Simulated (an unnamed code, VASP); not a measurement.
**TiO2 in VASP and in the unnamed code**

INCAR

```
PREC = Accurate
ENCUT = 600
EDIFF = 1E-6
ISMEAR = 0
SIGMA = 0.01
LREAL = False
LASPH = True
NELM = 100
ALGO = Normal
ISIF = 3
LWAVE = False
LCHARG = False
GGA = PE
IBRION = 2
NSW = 80
EDIFFG = -0.005
```

KPOINTS

```
regular mesh
0
Gamma
  10 10 10
```

File POSCAR:

```
TiO2
1.0
   -1.8912698000      1.8912698000      4.8075108000
    1.8912698000     -1.8912698000      4.8075108000
    1.8912698000      1.8912698000     -4.8075108000
Ti O
2 4
Direct
    0.0000000000      0.0000000000      0.0000000000
    0.7500000000      0.2500000000      0.5000000000
    0.9571521200      0.4571521200      0.5000000000
    0.2071521200      0.2071521200      0.0000000000
    0.5428478800      0.0428478800      0.5000000000
    0.7928478800      0.7928478800      0.0000000000
```

Input for the unnamed code:

```yaml
crystal:
  lattice:
    - [-1.8912698, 1.8912698, 4.8075108]
    - [1.8912698, -1.8912698, 4.8075108]
    - [1.8912698, 1.8912698, -4.8075108]
  atoms:
    - { symbol: Ti, position: [0.0, 0.0, 0.0] }
    - { symbol: Ti, position: [0.75, 0.25, 0.5] }
    - { symbol: O, position: [0.95715212, 0.45715212, 0.5] }
    - { symbol: O, position: [0.20715212, 0.20715212, 0.0] }
    - { symbol: O, position: [0.54284788, 0.04284788, 0.5] }
    - { symbol: O, position: [0.79284788, 0.79284788, 0.0] }
basis:
  ecutwfc: 420
  xc_grid: 2
hamiltonian:
  xc: pbe
  pseudopotentials: { kind: paw, paw: { folder: soft_1 } }
kpoints:
  mp_grid: { grid: [10, 10, 10] }
scf:
  occupations: { method: fixed }
  max_iter: 100
relax:
  f_tol: 0.005
  max_steps: 60
  cell: {}
output:
  forces: true
  stress: true
checkpoint:
  write: "../cell.run"
  compress: false
  write_wavefunctions: false
  write_every: 100000
```

Alike in both runs: task relaxation of cell and atoms; functional PBE; k mesh 10 × 10 × 10; no spin polarisation.

|  | VASP | unnamed code |
| --- | --- | --- |
| version | VASP 6.6.1 | unnamed code |
| potentials or method | VASP PAW PBE potentials, release 64 (Ti_sv, O) | plane-wave PAW DFT |
| plane-wave cutoff (eV) | 600 | 420 |
| occupations | gaussian, width 0.01 eV | fixed |
| valence electrons in the cell | 48 | 48 |

|  | VASP | unnamed code | unnamed code less VASP |
| --- | --- | --- | --- |
| relaxed volume (Å³/atom) | 11.69 | 11.67 | -0.026 |
| relaxed length of the cell vector where the two differ most in proportion (Å) | 5.549 | 5.545 | -0.0032 |

How long it took:

|  | VASP | unnamed code |
| --- | --- | --- |
| wall time | not given | 3.6 s |
| run on | 1 core | 8 threads |
| processor | AMD EPYC 9R45 (Zen 5) | AMD EPYC 9R45 (Zen 5) |
| launch command | `mpirun -np 1 vasp_std > vasp.out` | `dft run input.yaml --threads 8 --pin off --max-ram 18841MiB --backend cpu --events-out ev --progress --plain --runs-dir out` |

Each time is that of a single run on a host shared with other jobs, which can slow it. The unnamed code's time covers its whole relaxation, of 7 steps. The unnamed code was a development build. These times show the scale of the cost.
